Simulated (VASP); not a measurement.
# Te2As in VASP: settings compared

Te2As is run at these levels: PBE, r2SCAN; tasks: single point, relaxation of cell and atoms.

Everything below comes from runs of VASP 6.6.1. Logs are shortened: lines on timing, memory, paths and dates and some standing lists are left out, and cuts for length are marked.

### 1 The cell of the first run

The cell holds a slab with vacuum, 6 atoms: a = 3.706 Å, b = 3.706 Å, c = 26.679 Å, α = 90.00°, β = 90.00°, γ = 120.00°.

The cell was generated, and may not be a known phase.

### 2 Single point, PBE

INCAR reads:

```
SYSTEM = Te2As
PREC     = Accurate       ! precision mode
ENCUT    = 500            ! plane-wave cutoff, eV
EDIFF    = 1E-6           ! SCF threshold, eV
ISMEAR   = 0              ! smearing method
SIGMA    = 0.2            ! smearing width, eV
LREAL    = .False.        ! projectors in reciprocal space
LASPH    = .True.         ! aspherical terms in the spheres
NELM     = 120            ! most SCF steps
ALGO     = Normal         ! electronic algorithm
ISIF     = 2              ! what is computed and relaxed
LWAVE    = .False.        ! write WAVECAR
LCHARG   = .False.        ! write CHGCAR
GGA      = PE             ! functional
NBANDS   = 26             ! bands
GGA_COMPAT= .False.
```

KPOINTS reads:

```
Automatic mesh
0
Gamma
  5 5 1
  0 0 0
```

POSCAR reads:

```
Te2As
1.0
    3.7062715806      0.0000000000      0.0000000000
   -1.8531357903      3.2097253421      0.0000000000
    0.0000000000      0.0000000000     26.6788083720
Te As
4 2
Direct
    0.3333333333      0.6666666667      0.2854268800
    0.6666666667      0.3333333333      0.5674606454
    0.3333333333      0.6666666667      0.4325393546
    0.6666666667      0.3333333333      0.7145731200
    0.3333333333      0.6666666667      0.6409827546
    0.6666666667      0.3333333333      0.3590172454
```

Potentials or basis: VASP PAW PBE potentials, release 64 (Te, As).

Launch:

```sh
cat potpaw_PBE.64/Te/POTCAR potpaw_PBE.64/As/POTCAR > POTCAR
mpirun -np 1 vasp_std > vasp.out
```

OUTCAR:

```text
SYSTEM = Te2As
   PREC = Accurate
   ENCUT = 500
   EDIFF = 1E-6
   ISMEAR = 0
   LREAL = .False.
   LASPH = .True.
   NELM = 120
   ISIF = 2
   GGA = PE

 ion  position               nearest neighbor table
   1  0.333  0.667  0.285-   6 2.90   6 2.90   6 2.90
   2  0.667  0.333  0.567-   5 2.90   5 2.90   5 2.90
   3  0.333  0.667  0.433-   6 2.90   6 2.90   6 2.90
   4  0.667  0.333  0.715-   5 2.90   5 2.90   5 2.90
   5  0.333  0.667  0.641-   2 2.90   2 2.90   2 2.90   4 2.90   4 2.90   4 2.90
   6  0.667  0.333  0.359-   3 2.90   3 2.90   3 2.90   1 2.90   1 2.90   1 2.90

  LATTYP: Found a hexagonal cell.
 ALAT       =     3.7062715806
 C/A-ratio  =     7.1982874951

  Lattice vectors:

 A1 = (   3.7062715806,   0.0000000000,   0.0000000000)
 A2 = (  -1.8531357903,   3.2097253421,   0.0000000000)
 A3 = (   0.0000000000,   0.0000000000,  26.6788083720)

Analysis of symmetry for initial positions (statically):
=====================================================================
 Subroutine PRICEL returns:
 Original cell was already a primitive cell.

 Routine SETGRP: Setting up the symmetry group for a
 hexagonal supercell.

 Subroutine GETGRP returns: Found 12 space group operations
 (whereof 12 operations were pure point group operations)
 out of a pool of 24 trial point group operations.

The static configuration has the point symmetry D_3d.

Analysis of symmetry for dynamics (positions and initial velocities):
=====================================================================
 Subroutine PRICEL returns:
 Original cell was already a primitive cell.

 Routine SETGRP: Setting up the symmetry group for a
 hexagonal supercell.

 Subroutine GETGRP returns: Found 12 space group operations
 (whereof 12 operations were pure point group operations)
 out of a pool of 24 trial point group operations.

The dynamic configuration has the point symmetry D_3d.

 Subroutine INISYM returns: Found 12 space group operations
 (whereof 12 operations are pure point group operations),
 and found     1 'primitive' translations

----------------------------------------------------------------------------------------

                                     Primitive cell

  volume of cell :     317.3741

  direct lattice vectors                    reciprocal lattice vectors
     3.706271581  0.000000000  0.000000000     0.269812931  0.155776569  0.000000000
[... 75 lines left out ...]
   LREAL  =      F    real-space projection
   EDIFFG = 0.1E-04   stopping-criterion for IOM
   NSW    =      0    number of steps for IOM
   IBRION =     -1    ionic relax: 0-MD 1-quasi-New 2-CG
   NFREE  =      0    steps in history (QN), initial steepest desc. (CG)
   ISIF   =      2    stress and relaxation
   ISYM   =      2    0-nonsym 1-usesym 2-fastsym
   POTIM  = 0.5000    time-step for ionic-motion
   TEBEG  =    0.0;   TEEND  =   0.0 temperature during run
   PSTRESS=    0.0 pullay stress
   NELECT =      34.0000    total number of electrons
   NUPDOWN=      -1.0000    fix difference up-down
   EMIN   =  10.00;   EMAX   =-10.00  energy-range for DOS
   EFERMI =   0.00;   METHOD = LEGACY
   ISMEAR =     0;   SIGMA  =   0.20  broadening in eV -4-tet -1-fermi 0-gaus
   EFERMI_NEDOS =   21; number of points for ismear=-14 and -15
   IALGO  =     38    algorithm
   IMIX   =      4    mixing-type and parameters
     AMIX     =   0.40;   BMIX     =  1.00
     AMIX_MAG =   1.60;   BMIX_MAG =  1.00
  volume/ion in A,a.u.               =      52.90       356.96
  Fermi-wavevector in a.u.,A,eV,Ry     =   0.777518  1.469297  8.225194  0.604535
  Thomas-Fermi vector in A             =   1.880222
   LORBIT       =      0    0 simple, 1 ext, 2 COOP (PROOUT), +10 PAW based schemes
   GGA     = PE    functional components
   LHFCALC =     F    Hartree Fock is set to
   AEXX    =    0.0000 exact exchange contribution
   IVDW    =     0    specifies the selected vdW correction
   LEPSILON=     F    determine dielectric tensor
   LRPA    =     F    only Hartree local field effects (RPA)
 non-spin polarized calculation
 Gauss-broadening in eV      SIGMA  =   0.20
  energy-cutoff  :      500.00
  volume of cell :      317.37
 maximum number of plane-waves:      8078
 NGX is ok and might be reduce to    28
   NGX = 13   NGY = 13   NGZ = 97

 number of electron      33.9999998 magnetization

 Free energy of the ion-electron system (eV)
  ---------------------------------------------------
  ext. energy  EPLUGINS =         0.00000000
  ---------------------------------------------------
  free energy    TOTEN  =       -20.71276541 eV

  energy without entropy =      -20.62791258  energy(sigma->0) =      -20.67033900

 E-fermi :   0.9359     XC(G=0):  -5.6329

 val. band max:        0.9127443119   @ k =   0.0000   0.0000   0.0000
 cond. band min:       1.0316783393   @ k =   0.2000  -0.0000   0.0000
 fundamental gap:      0.1189340275
 Fermi energy:         0.9359445773

 k-point     1 :       0.0000    0.0000    0.0000
  band No.  band energies     occupation
      1     -12.8561      2.00000
      2     -12.8209      2.00000
      3     -10.9901      2.00000
      4     -10.8558      2.00000
      5      -7.9849      2.00000
      6      -7.7273      2.00000
[... 134 lines left out ...]
     25       7.0591      0.00000
     26       7.2091      0.00000

------------------------ aborting loop because EDIFF is reached ----------------------------------------

  FORCE on cell =-STRESS in cart. coord.  units (eV):
  Direction    XX          YY          ZZ          XY          YZ          ZX
  --------------------------------------------------------------------------------------
  -------------------------------------------------------------------------------------
  Total        0.2254270      0.2254270      0.1763919      0.0000000     -0.0000000      0.0000000
  in kB        1.1380071      1.1380071      0.8904665      0.0000000     -0.0000000      0.0000000
  external PRESSURE =       1.0554936 kB  Pullay stress =       0.0000000 kB

 VOLUME and BASIS-vectors are now :
 -----------------------------------------------------------------------------
  energy-cutoff  :      500.00
  volume of cell :      317.37
      direct lattice vectors                 reciprocal lattice vectors
     3.706271581  0.000000000  0.000000000     0.269812931  0.155776569  0.000000000
    -1.853135790  3.209725342  0.000000000     0.000000000  0.311553137  0.000000000
     0.000000000  0.000000000 26.678808372     0.000000000  0.000000000  0.037482933

 POSITION                                       TOTAL-FORCE (eV/Angst)
 -----------------------------------------------------------------------------------
     -0.00000      2.13982      7.61485         0.000000     -0.000000     -0.010031
      1.85314      1.06991     15.13917         0.000000      0.000000     -0.018145
     -0.00000      2.13982     11.53963        -0.000000     -0.000000      0.018145
      1.85314      1.06991     19.06396        -0.000000      0.000000      0.010031
     -0.00000      2.13982     17.10066        -0.000000      0.000000      0.017547
      1.85314      1.06991      9.57815         0.000000      0.000000     -0.017547
 -----------------------------------------------------------------------------------
    total drift:                               -0.000000     -0.000000      0.000000

  FREE ENERGIE OF THE ION-ELECTRON SYSTEM (eV)
  ---------------------------------------------------
  free  energy   TOTEN  =       -20.7127654137 eV

  energy  without entropy=      -20.6279125765  energy(sigma->0) =      -20.67033900
```

OSZICAR:

```text
N       E                     dE             d eps       ncg     rms          rms(c)
DAV:   1     0.200694584178E+03    0.20069E+03   -0.11183E+04   260   0.962E+02
DAV:   2     0.111357944204E+01   -0.19958E+03   -0.19014E+03   368   0.161E+02
DAV:   3    -0.200053483718E+02   -0.21119E+02   -0.20755E+02   334   0.568E+01
[... 13 lines left out ...]
DAV:  17    -0.207127473259E+02   -0.54269E-05   -0.49627E-07   230   0.178E-03    0.251E-03
DAV:  18    -0.207127568505E+02   -0.95246E-05   -0.26257E-07   224   0.133E-03    0.200E-03
DAV:  19    -0.207127585497E+02   -0.16992E-05   -0.37883E-08   182   0.658E-04    0.954E-04
DAV:  20    -0.207127647844E+02   -0.62346E-05   -0.15270E-07   200   0.831E-04    0.134E-03
DAV:  21    -0.207127654137E+02   -0.62937E-06   -0.24133E-08   198   0.360E-04
   1 F= -.20712765E+02 E0= -.20670339E+02  d E =-.848528E-01
```

Run time: 91 s. Hardware: 1 thread of Intel Xeon (Emerald Rapids), shared host; peak memory 0.38 GiB.

What came out:

* Free energy: -20.7128 eV
* Largest force: 0.018 eV/Å
* Band gap on the k mesh: zero (bands 17 and 18 overlap by 1.72 eV)

Forces on the atoms (eV/Å):
```
Te   0.000  0.000 -0.010
Te   0.000  0.000 -0.018
Te   0.000  0.000  0.018
Te   0.000  0.000  0.010
As   0.000  0.000  0.018
As   0.000  0.000 -0.018
```

Levels at points of the mesh, in eV from the Fermi level:
```tsv
k point	band 15	band 16	band 17	band 18	band 19	band 20	band 21	band 22
(0.00, 0.00, 0.00)	1.19	1.19	1.26	1.26	2.17	2.17	2.20	2.20
```

Caveat: the k points lie up to 0.39 Å⁻¹ apart, too coarse for converged energies and pressures of a metal; there is no dipole correction, which matters where the two faces differ; spin-orbit coupling is left out, which moves the levels of the heavy elements.

### 3 Relaxation of cell and atoms, PBE

INCAR reads:

```
SYSTEM = Te2As
PREC = Accurate
ENCUT = 500
EDIFF = 1E-7
ISMEAR = 0
SIGMA = 0.2
LREAL = .FALSE.
LASPH = .TRUE.
NELM = 120
ALGO = Normal
ISIF = 3
LWAVE = .FALSE.
LCHARG = .FALSE.
GGA = PE
IBRION = 2
NSW = 36
EDIFFG = -0.08
GGA_COMPAT = .FALSE.
NELMIN = 4
```

KPOINTS reads:

```
Automatic mesh
0
G
  5 5 4
  0 0 0
```

POSCAR reads:

```
Te2As
1.0
    4.3258497600      0.0000000000      0.0000000000
   -2.1629248800      3.7462957900      0.0000000000
    0.0000000000      0.0000000000      5.8064064900
Te As
2 1
Direct
    0.3333333300      0.6666666700      0.2500000000
    0.6666666700      0.3333333300      0.7500000000
    0.0000000000      0.0000000000      0.0000000000
```

Potentials or basis: VASP PAW PBE potentials, release 64 (Te, As).

Launch:

```sh
cat potpaw_PBE.64/Te/POTCAR potpaw_PBE.64/As/POTCAR > POTCAR
mpirun -np 1 vasp_std > vasp.out
```

Wall time 1.9 min (1 thread of Intel Xeon 8481C, shared host); peak memory 0.22 GiB.

Results (log left out):

| Quantity | Value |
| --- | --- |
| Free energy | -10.7982 eV |
| Relaxed volume | 28.43 Å³/atom |
| Relaxed cell | a = 4.397 Å, b = 4.397 Å, c = 5.094 Å, α = 90.00°, β = 90.00°, γ = 120.00° |
| Space group after relaxing (to 0.1 Å) | P-3m1 (No. 164) |
| Energy gained by relaxing | 105.9 meV/atom |
| Ionic steps | 8 |
| Pressure after relaxing | 0.0 GPa |

Forces on the atoms (eV/Å):
```
Te   0.000  0.000 -0.002
Te   0.000  0.000  0.002
As   0.000  0.000  0.000
```

Stress tensor (GPa, compression positive):
```
-0.23  0.00  0.00
 0.00 -0.23  0.00
 0.00  0.00  0.32
```

The path:
```
step  energy change (eV)  largest force (eV/Å)  pressure (GPa)  volume (Å³)
   1              0.0000                0.7659           -0.30        94.10
   2             -0.0699                0.6708           -0.78        93.29
   3             -0.2356                0.3592           -1.63        90.75
   4             -0.2455                0.5667           -0.64        85.18
   5             -0.3027                0.0720           -1.52        88.32
   6             -0.3067                0.0196           -1.44        87.70
   7             -0.2462                0.0308            4.33        79.61
   8             -0.3177                0.0025           -0.05        85.30
```

Final structure:
```yaml
crystal:
  lattice:
    - [4.39724, 0.00000, 0.00000]
    - [-2.19862, 3.80812, 0.00000]
    - [0.00000, 0.00000, 5.09392]
  atoms:
    - { symbol: Te, position: [0.33333, 0.66667, 0.29820] }
    - { symbol: Te, position: [0.66667, 0.33333, 0.70180] }
    - { symbol: As, position: [0.00000, 0.00000, 0.00000] }
```

Levels at points of the mesh, in eV from the Fermi level:
```
           k point  band 6  band 7  band 8  band 9  band 10  band 11  band 12
(0.00, 0.00, 0.00)   -2.54   -2.33   -2.33   -1.08     1.72     2.14     2.14
(0.00, 0.00, 0.50)   -2.19   -1.01   -1.01   -0.53    -0.34    -0.01    -0.01
```

Caveat: the highest band is partly filled, so the run has too few bands; spin-orbit coupling is left out, which moves the levels of the heavy elements.

### 4 Single point, r2SCAN

POSCAR reads:

```
Te2As
1.0
    3.6866135997     -2.1271847090      0.0746224965
    3.6866135997      2.1271847090      0.0746224965
   -0.1122728199      0.0000000000      5.4313125236
Te As
2 1
Direct
    0.6665528391      0.6665528391      0.6980519599
    0.3334471609      0.3334471609      0.3019480401
    0.0000000000      0.0000000000      0.0000000000
```

INCAR.step1 reads:

```
PREC     = Accurate       # precision mode
ENCUT    = 550            # plane-wave cutoff, eV
ISMEAR   = 0              # smearing method
SIGMA    = 0.1            # smearing width, eV
LREAL    = F              # projectors in reciprocal space
LASPH    = T              # aspherical terms in the spheres
NELM     = 120            # most SCF steps
NBANDS   = 16             # bands
GGA      = PE             # functional
ALGO     = Normal         # electronic algorithm
EDIFF    = 1E-5           # SCF threshold, eV
LWAVE    = T              # write WAVECAR
LCHARG   = F              # write CHGCAR
GGA_COMPAT= F
```

INCAR.step2 reads:

```
PREC     = Accurate       # precision mode
ENCUT    = 550            # plane-wave cutoff, eV
EDIFF    = 1E-6           # SCF threshold, eV
ISMEAR   = 0              # smearing method
SIGMA    = 0.1            # smearing width, eV
LREAL    = F              # projectors in reciprocal space
LASPH    = T              # aspherical terms in the spheres
NELM     = 120            # most SCF steps
ALGO     = Normal         # electronic algorithm
ISIF     = 2              # what is computed and relaxed
LWAVE    = F              # write WAVECAR
LCHARG   = F              # write CHGCAR
METAGGA  = R2SCAN         # meta-GGA
LMIXTAU  = T            
NBANDS   = 16             # bands
ISTART   = 1            
GGA_COMPAT= F
```

KPOINTS reads:

```
Automatic mesh
0
Gamma
  10 10 8
```

Launch:

```sh
cat potpaw_PBE.64/Te/POTCAR potpaw_PBE.64/As/POTCAR > POTCAR
cp INCAR.step1 INCAR
mpirun -np 1 vasp_std > vasp.out
cp INCAR.step2 INCAR
mpirun -np 1 vasp_std > vasp.out
```

Wall time 17 min (1 thread of Oxide Virtual Turin-like, shared host); peak memory 0.45 GiB.

The run converged. Its results:

| Property | Result |
| --- | --- |
| Free energy | -65.2264 eV |
| Pressure | -0.9 GPa |
| Largest force | 0.039 eV/Å |
| Band gap on the k mesh | zero (an odd number of electrons rules out a gap without spin polarisation) |

Forces in eV/Å, atoms in the order of the input:
```
Te   0.002  0.000  0.039
Te  -0.002  0.000 -0.039
As   0.000  0.000  0.000
```

Stress tensor (GPa, compression positive):
```
-0.93  0.00 -0.02
 0.00 -0.90  0.00
-0.02  0.00 -0.82
```

Levels at points of the mesh, in eV from the Fermi level:
```tsv
k point	band 6	band 7	band 8	band 9	band 10	band 11	band 12	band 13
(0.00, 0.00, 0.00)	-2.25	-2.03	-2.02	-0.90	2.12	2.13	2.17	5.87
(0.50, 0.00, 0.00)	-4.28	-3.74	-0.11	0.30	1.11	1.29	2.98	5.40
(0.50, 0.50, 0.00)	-4.27	-3.74	-0.10	0.31	1.11	1.29	2.98	5.39
(0.00, 0.00, 0.50)	-2.65	-0.72	-0.72	0.11	0.23	0.24	0.38	5.18
(0.50, 0.00, 0.50)	-3.09	-2.70	-2.59	0.76	2.01	3.75	3.81	5.82
(0.50, 0.50, 0.50)	-3.08	-2.69	-2.58	0.77	2.01	3.75	3.81	5.81
```

Caveat: the PAW data sets were made with another functional, which shifts forces and pressure a little; spin-orbit coupling is left out, which moves the levels of the heavy elements; an odd number of electrons without spin polarisation forces a metal; a magnetic or distorted state may lie lower.

### 5 The runs side by side

| task | level | cell | k mesh | cutoff (eV) | smearing | gap on the mesh (eV) | pressure (GPa) | largest force (eV/Å) |
| --- | --- | --- | --- | --- | --- | --- | --- | --- |
| single point | PBE | a = 3.706, b = 3.706, c = 26.679 Å, angles 90.0, 90.0, 120.0°, 6 atoms, atomic positions A | 5 × 5 × 1 | 500 | gaussian 0.2 eV | none | - | 0.02 |
| relaxation of cell and atoms | PBE | relaxed from a = 4.326, b = 4.326, c = 5.806 Å, angles 90.0, 90.0, 120.0°, 3 atoms, atomic positions B | 5 × 5 × 4 | 500 | gaussian 0.2 eV | - | 0.0 | - |
| single point | r2SCAN | a = 4.257, b = 4.257, c = 5.432 Å, angles 90.0, 90.0, 60.0°, 3 atoms, atomic positions C | 10 × 10 × 8 | 550 | gaussian 0.1 eV | none | -0.9 | 0.04 |

Alike in all rows: potentials or basis VASP PAW PBE potentials, release 64 (Te, As); no spin polarisation.

Caveats: some runs use coarse meshes; spin-orbit coupling is left out, which moves the levels of the heavy elements; there is no dipole correction, which matters where the two faces differ (at least some runs); the highest band is partly filled, so the run has too few bands (at least some runs); the PAW data sets were made with another functional, which shifts forces and pressure a little (at least some runs); an odd number of electrons without spin polarisation forces a metal (at least some runs); a magnetic or distorted state may lie lower (at least some runs).

Total energies depend on the potentials used, so only differences within one code and one set of settings carry meaning.

The gap in the log of VASP goes by the Fermi energy; the results here count the filled bands.